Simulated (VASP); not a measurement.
Wanted: the native input for a VASP 6.6.1 run.

| Property | Result |
| --- | --- |
| Task | single point |
| Functional | LDA |
| Potentials or basis | VASP PAW LDA potentials, release 64 (Al, Au) |
| Cutoff | 500 eV |
| k mesh | 12 × 12 × 12 |
| Occupations | gaussian, width 0.1 eV |
| Spin | no spin polarisation |
| Dipole correction | no |
| Further INCAR settings | ALGO = Normal; EDIFF = 1e-06; NBANDS = 16 |

The structure of Al2Au lies in POSCAR:

```
Al2Au
1.0
    0.0000000000      3.0361979057      3.0361979057
    3.0361979057      0.0000000000      3.0361979057
    3.0361979057      3.0361979057      0.0000000000
Al Au
2 1
Direct
    0.2500000000      0.2500000000      0.2500000000
    0.7500000000      0.7500000000      0.7500000000
    0.0000000000      0.0000000000      0.0000000000
```

These files were run (other wordings do the same):

INCAR

```
  PREC = Accurate
  ENCUT = 500
  EDIFF = 1E-6
  ISMEAR = 0
  SIGMA = 0.1
  LREAL = False
  LASPH = True
  NELM = 120
  ALGO = Normal
  ISIF = 2
  LWAVE = False
  LCHARG = False
  GGA = CA
  NBANDS = 16
  GGA_COMPAT = False
```

KPOINTS

```
Automatic mesh
0
Gamma
  12 12 12
```

Potentials or basis: VASP PAW LDA potentials, release 64 (Al, Au).

Launch:

```bash
$ cat potpaw_LDA.64/Al/POTCAR potpaw_LDA.64/Au/POTCAR > POTCAR
$ mpirun -np 1 vasp_std > vasp.out
```

Results of the run:

| Property | Result |
| --- | --- |
| Pressure | -5.9 GPa |
| Band gap on the k mesh | zero (an odd number of electrons rules out a gap without spin polarisation) |

Caveat: the cell stands under tension; spin-orbit coupling is left out, which moves the levels of the heavy elements.

It took 36 s on 1 thread of Intel Xeon 8481C, on a shared host, peak memory 0.19 GiB.
